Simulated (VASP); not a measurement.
Set up this calculation in VASP 6.6.1, as the native input.

```
Task                   : single point
Functional             : PBEsol
Potentials or basis    : VASP PAW PBE potentials, release 64 (Ti_sv, Si)
Cutoff                 : 500 eV
k mesh                 : 9 × 9 × 7
Occupations            : methfessel-paxton, width 0.05 eV
Spin                   : no spin polarisation
Dipole correction      : no
Further INCAR settings : ALGO = Normal; EDIFF = 1e-06; NBANDS = 15
```

The structure of TiSi lies in POSCAR:

```
TiSi
1.0
    1.7845846661     -2.0849352512      0.0000000000
    1.7845846661      2.0849352512      0.0000000000
    0.0000000000      0.0000000000      3.8020173266
Ti Si
1 1
Direct
    0.5000000000      0.5000000000      0.0000000000
    0.0000000000      0.0000000000      0.5000000000
```

One way to write it, as run:

INCAR

```
SYSTEM = TiSi
ALGO = Normal ; EDIFF = 1E-6
ENCUT = 500 ; GGA = PS
GGA_COMPAT = .FALSE. ; ISIF = 2
ISMEAR = 1 ; LASPH = .TRUE.
LCHARG = .FALSE. ; LREAL = .FALSE.
LWAVE = .FALSE. ; NBANDS = 15
NELM = 120 ; PREC = Accurate
SIGMA = 0.05
```

KPOINTS

```
k-points
0
G
  9 9 7
  0 0 0
```

Potentials or basis: VASP PAW PBE potentials, release 64 (Ti_sv, Si).

The run is started by

```bash
$ cat potpaw_PBE.64/Ti_sv/POTCAR potpaw_PBE.64/Si/POTCAR > POTCAR
$ mpirun -np 1 vasp_std > vasp.out
```

Results of the run:

```
Pressure               : 0.0 GPa
Band gap on the k mesh : zero (bands 8 and 9 overlap by 1.48 eV)
```

Caveat: the PAW data sets were made with another functional, which shifts forces and pressure a little.

Run time: 21 s on 1 thread of Intel Xeon 8481C, on a shared host, peak memory 0.16 GiB.
